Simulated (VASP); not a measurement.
# La3Hf (Pm-3m) in VASP: further runs, part 2 of 2

VASP 6.6.1. The steps go on from the part before.

## 4. Single point, PBE

INCAR

```
SYSTEM = La3Hf
PREC = Accurate ; ENCUT = 500
EDIFF = 1E-6 ; ISMEAR = 1
SIGMA = 0.0342 ; LREAL = .False.
LASPH = .True. ; NELM = 200
ALGO = Normal ; ISIF = 2
LWAVE = .False. ; LCHARG = .False.
GGA = PE ; NBANDS = 30
GGA_COMPAT = .False. ; LMAXMIX = 6
```

KPOINTS

```
regular mesh
0
Gamma
  4 4 4
  0 0 0
```

POSCAR

```
La3Hf
1.0
    4.9639740000      0.0000000000      0.0000000000
    0.0000000000      4.9639740000      0.0000000000
    0.0000000000      0.0000000000      4.9639740000
Hf La
1 3
Direct
    0.0000000000      0.0000000000      0.0000000000
    0.0000000000      0.5000000000      0.5000000000
    0.5000000000      0.0000000000      0.5000000000
    0.5000000000      0.5000000000      0.0000000000
```

Potentials or basis: VASP PAW PBE potentials, release 64 (Hf_pv, La).

Started as:

```
> cat potpaw_PBE.64/Hf_pv/POTCAR potpaw_PBE.64/La/POTCAR > POTCAR
> mpirun -np 1 vasp_std > vasp.out
```

OUTCAR:

```text
SYSTEM = La3Hf
   PREC = Accurate
   ENCUT = 500
   EDIFF = 1E-6
   ISMEAR = 1
   LREAL = .False.
   LASPH = .True.
   NELM = 200
   ISIF = 2
   GGA = PE

 ion  position               nearest neighbor table
   1  0.000  0.000  0.000-   2 3.51   3 3.51   4 3.51   2 3.51   3 3.51   2 3.51   4 3.51   2 3.51
                             3 3.51   4 3.51   3 3.51   4 3.51
   2  0.000  0.500  0.500-   1 3.51   3 3.51   4 3.51   1 3.51   4 3.51   1 3.51   3 3.51   1 3.51
                             3 3.51   4 3.51   4 3.51   3 3.51
   3  0.500  0.000  0.500-   1 3.51   2 3.51   4 3.51   1 3.51   4 3.51   2 3.51   4 3.51   4 3.51
                             1 3.51   2 3.51   1 3.51   2 3.51
   4  0.500  0.500  0.000-   1 3.51   2 3.51   3 3.51   2 3.51   3 3.51   1 3.51   3 3.51   3 3.51
                             1 3.51   2 3.51   2 3.51   1 3.51

  LATTYP: Found a simple cubic cell.
 ALAT       =     4.9639740000

  Lattice vectors:

 A1 = (   4.9639740000,   0.0000000000,   0.0000000000)
 A2 = (   0.0000000000,   4.9639740000,   0.0000000000)
 A3 = (   0.0000000000,   0.0000000000,   4.9639740000)

Analysis of symmetry for initial positions (statically):
=====================================================================
 Subroutine PRICEL returns:
 Original cell was already a primitive cell.

 Routine SETGRP: Setting up the symmetry group for a
 simple cubic supercell.

 Subroutine GETGRP returns: Found 48 space group operations
 (whereof 48 operations were pure point group operations)
 out of a pool of 48 trial point group operations.

The static configuration has the point symmetry O_h .

Analysis of symmetry for dynamics (positions and initial velocities):
=====================================================================
 Subroutine PRICEL returns:
 Original cell was already a primitive cell.

 Routine SETGRP: Setting up the symmetry group for a
 simple cubic supercell.

 Subroutine GETGRP returns: Found 48 space group operations
 (whereof 48 operations were pure point group operations)
 out of a pool of 48 trial point group operations.

The dynamic configuration has the point symmetry O_h .

 Subroutine INISYM returns: Found 48 space group operations
 (whereof 48 operations are pure point group operations),
 and found     1 'primitive' translations

----------------------------------------------------------------------------------------

                                     Primitive cell

  volume of cell :     122.3175

  direct lattice vectors                    reciprocal lattice vectors
     4.963974000  0.000000000  0.000000000     0.201451498  0.000000000  0.000000000
     0.000000000  4.963974000  0.000000000     0.000000000  0.201451498  0.000000000
     0.000000000  0.000000000  4.963974000     0.000000000  0.000000000  0.201451498

  length of vectors
     4.963974000  4.963974000  4.963974000     0.201451498  0.201451498  0.201451498

  position of ions in fractional coordinates (direct lattice)
     0.000000000  0.000000000  0.000000000
     0.000000000  0.500000000  0.500000000
     0.500000000  0.000000000  0.500000000
     0.500000000  0.500000000  0.000000000

  ion indices of the primitive-cell ions
   primitive index   ion index
                 1           1
                 2           2
                 3           3
                 4           4

----------------------------------------------------------------------------------------

 KPOINTS: regular mesh

[... 28 lines left out ...]
  0.500000  0.250000  0.000000     12.000000
  0.500000  0.500000  0.000000      3.000000
  0.250000  0.250000  0.250000      8.000000
  0.500000  0.250000  0.250000     12.000000
  0.500000  0.500000  0.250000      6.000000
  0.500000  0.500000  0.500000      1.000000
   k-points           NKPTS =     10   k-points in BZ     NKDIM =     10   number of bands    NBANDS=     30
   number of dos      NEDOS =    301   number of ions     NIONS =      4
   total plane-waves  NPLWV =  46656
   dimension x,y,z NGX =    36 NGY =   36 NGZ =   36
   dimension x,y,z NGXF=    72 NGYF=   72 NGZF=   72
   ions per type =               1   3
   NGX,Y,Z   is equivalent  to a cutoff of  12.06, 12.06, 12.06 a.u.
   NGXF,Y,Z  is equivalent  to a cutoff of  24.11, 24.11, 24.11 a.u.
 SYSTEM =  La3Hf
   PREC   = accura    normal or accurate (medium, high low for compatibility)
   ISTART =      0    job   : 0-new  1-cont  2-samecut
   ICHARG =      2    charge: 1-file 2-atom 10-const
   ISPIN  =      1    spin polarized calculation?
   LNONCOLLINEAR =      F non collinear calculations
   LSORBIT =      F    spin-orbit coupling
   LASPH  =      T    aspherical Exc in radial PAW
   ENCUT  =  500.0 eV  36.75 Ry    6.06 a.u.   9.05  9.05  9.05*2*pi/ulx,y,z
   NELM   =    200;   NELMIN=  2; NELMDL= -5     # of ELM steps
   EDIFF  = 0.1E-05   stopping-criterion for ELM
   LREAL  =      F    real-space projection
   EDIFFG = 0.1E-04   stopping-criterion for IOM
   NSW    =      0    number of steps for IOM
   IBRION =     -1    ionic relax: 0-MD 1-quasi-New 2-CG
   NFREE  =      0    steps in history (QN), initial steepest desc. (CG)
   ISIF   =      2    stress and relaxation
   ISYM   =      2    0-nonsym 1-usesym 2-fastsym
   POTIM  = 0.5000    time-step for ionic-motion
   TEBEG  =    0.0;   TEEND  =   0.0 temperature during run
   PSTRESS=    0.0 pullay stress
   NELECT =      43.0000    total number of electrons
   NUPDOWN=      -1.0000    fix difference up-down
   EMIN   =  10.00;   EMAX   =-10.00  energy-range for DOS
   EFERMI =   0.00;   METHOD = LEGACY
   ISMEAR =     1;   SIGMA  =   0.03  broadening in eV -4-tet -1-fermi 0-gaus
   EFERMI_NEDOS =   21; number of points for ismear=-14 and -15
   IALGO  =     38    algorithm
   IMIX   =      4    mixing-type and parameters
     AMIX     =   0.40;   BMIX     =  1.00
     AMIX_MAG =   1.60;   BMIX_MAG =  1.00
  volume/ion in A,a.u.               =      30.58       206.36
  Fermi-wavevector in a.u.,A,eV,Ry     =   1.155407  2.183402 18.163291  1.334964
  Thomas-Fermi vector in A             =   2.292035
   LORBIT       =      0    0 simple, 1 ext, 2 COOP (PROOUT), +10 PAW based schemes
   GGA     = PE    functional components
   LHFCALC =     F    Hartree Fock is set to
   AEXX    =    0.0000 exact exchange contribution
   IVDW    =     0    specifies the selected vdW correction
   LEPSILON=     F    determine dielectric tensor
   LRPA    =     F    only Hartree local field effects (RPA)
 non-spin polarized calculation
 Methfessel and Paxton  Order N= 1 SIGMA  =   0.03
  energy-cutoff  :      500.00
  volume of cell :      122.32
 maximum number of plane-waves:      3136
   NGX = 19   NGY = 19   NGZ = 19

 number of electron      43.0000009 magnetization

 Free energy of the ion-electron system (eV)
  ---------------------------------------------------
  ext. energy  EPLUGINS =         0.00000000
  ---------------------------------------------------
  free energy    TOTEN  =       -23.78894771 eV

  energy without entropy =      -23.78818689  energy(sigma->0) =      -23.78869411

 E-fermi :   8.1711     XC(G=0): -10.2688

 val. band max:        8.1559263967   @ k =   0.5000   0.2500   0.2500
 cond. band min:       8.2305137896   @ k =   0.5000   0.5000   0.0000
 fundamental gap:      0.0745873928
 Fermi energy:         8.1711386993

 k-point     1 :       0.0000    0.0000    0.0000
  band No.  band energies     occupation
      1     -24.3970      2.00000
      2     -23.9861      2.00000
      3     -23.9861      2.00000
      4     -22.9418      2.00000
      5     -22.9418      2.00000
      6     -22.9418      2.00000
[... 319 lines left out ...]
     29       9.7485      0.00000
     30       9.7485      0.00000

------------------------ aborting loop because EDIFF is reached ----------------------------------------

  FORCE on cell =-STRESS in cart. coord.  units (eV):
  Direction    XX          YY          ZZ          XY          YZ          ZX
  --------------------------------------------------------------------------------------
  -------------------------------------------------------------------------------------
  Total        1.6302540      1.6302540      1.6302540     -0.0000000     -0.0000000      0.0000000
  in kB       21.3539077     21.3539077     21.3539077     -0.0000000     -0.0000000      0.0000000
  external PRESSURE =      21.3539077 kB  Pullay stress =       0.0000000 kB

 VOLUME and BASIS-vectors are now :
 -----------------------------------------------------------------------------
  energy-cutoff  :      500.00
  volume of cell :      122.32
      direct lattice vectors                 reciprocal lattice vectors
     4.963974000  0.000000000  0.000000000     0.201451498  0.000000000  0.000000000
     0.000000000  4.963974000  0.000000000     0.000000000  0.201451498  0.000000000
     0.000000000  0.000000000  4.963974000     0.000000000  0.000000000  0.201451498

 POSITION                                       TOTAL-FORCE (eV/Angst)
 -----------------------------------------------------------------------------------
      0.00000      0.00000      0.00000         0.000000      0.000000      0.000000
      0.00000      2.48199      2.48199         0.000000      0.000000      0.000000
      2.48199      0.00000      2.48199         0.000000      0.000000      0.000000
      2.48199      2.48199      0.00000         0.000000      0.000000      0.000000
 -----------------------------------------------------------------------------------
    total drift:                                0.000000      0.000000      0.000000

  FREE ENERGIE OF THE ION-ELECTRON SYSTEM (eV)
  ---------------------------------------------------
  free  energy   TOTEN  =       -23.7889477120 eV

  energy  without entropy=      -23.7881868930  energy(sigma->0) =      -23.78869411
```

stdout:

```text
POSCAR found type information on POSCAR HfLa
 POSCAR found :  2 types and       4 ions
 scaLAPACK will be used
 LDA part: xc-table for (Slater+PW92), standard interpolation
 POSCAR, INCAR and KPOINTS ok, starting setup
 FFT: planning ... GRIDC
 FFT: planning ... GRID_SOFT
 FFT: planning ... GRID
 WAVECAR not read
 entering main loop
```

Run time: 50 s. Hardware: 1 thread of Intel Xeon 8481C, shared host; peak memory 0.23 GiB.

What came out:

| Item | Value |
| --- | --- |
| Free energy | -23.7889 eV |
| Pressure | 2.1 GPa |
| Band gap on the k mesh | zero (an odd number of electrons rules out a gap without spin polarisation) |

Levels at points of the mesh, in eV from the Fermi level:
```csv
k point,band 19,band 20,band 21,band 22,band 23,band 24,band 25,band 26
"(0.00, 0.00, 0.00)",-2.21,-1.76,-1.76,-1.76,1.42,1.42,1.42,1.72
"(0.50, 0.00, 0.00)",-0.84,-0.79,-0.59,0.08,0.08,0.43,0.43,0.56
"(0.50, 0.50, 0.00)",-0.45,-0.37,0.06,0.11,0.11,0.29,0.29,0.50
"(0.50, 0.50, 0.50)",-1.77,0.91,0.91,1.11,1.11,1.11,1.50,1.54
```

Caveat: spin-orbit coupling is left out, which moves the levels of the heavy elements.

## 5. The runs side by side

| level | U | k mesh | gap on the mesh (eV) | pressure (GPa) |
| --- | --- | --- | --- | --- |
| PBE | - | 7 × 7 × 7 | none | 2.1 |
| PBE+U | Hf d U = 2.0 eV | 4 × 4 × 4 | none | 2.9 |
| PBE | - | 4 × 4 × 4 | none | 2.1 |

Alike in all rows: task single point; potentials or basis VASP PAW PBE potentials, release 64 (Hf_pv, La); no spin polarisation; cell as given; cutoff (eV) 500; smearing methfessel-paxton 0.0342 eV.

The pressure there spans 2.1 GPa (PBE) to 2.9 GPa (PBE+U); a positive pressure means that this level wants a larger cell, a negative one a smaller.

Caveats: spin-orbit coupling is left out, which moves the levels of the heavy elements; U without spin polarisation on a metal has little footing (at least some runs); the U is typed as a test and isn't derived for this compound (at least some runs).

Absolute energies hang on the potentials; compare differences alone.

The gap in the log of VASP goes by the Fermi energy; the results here count the filled bands.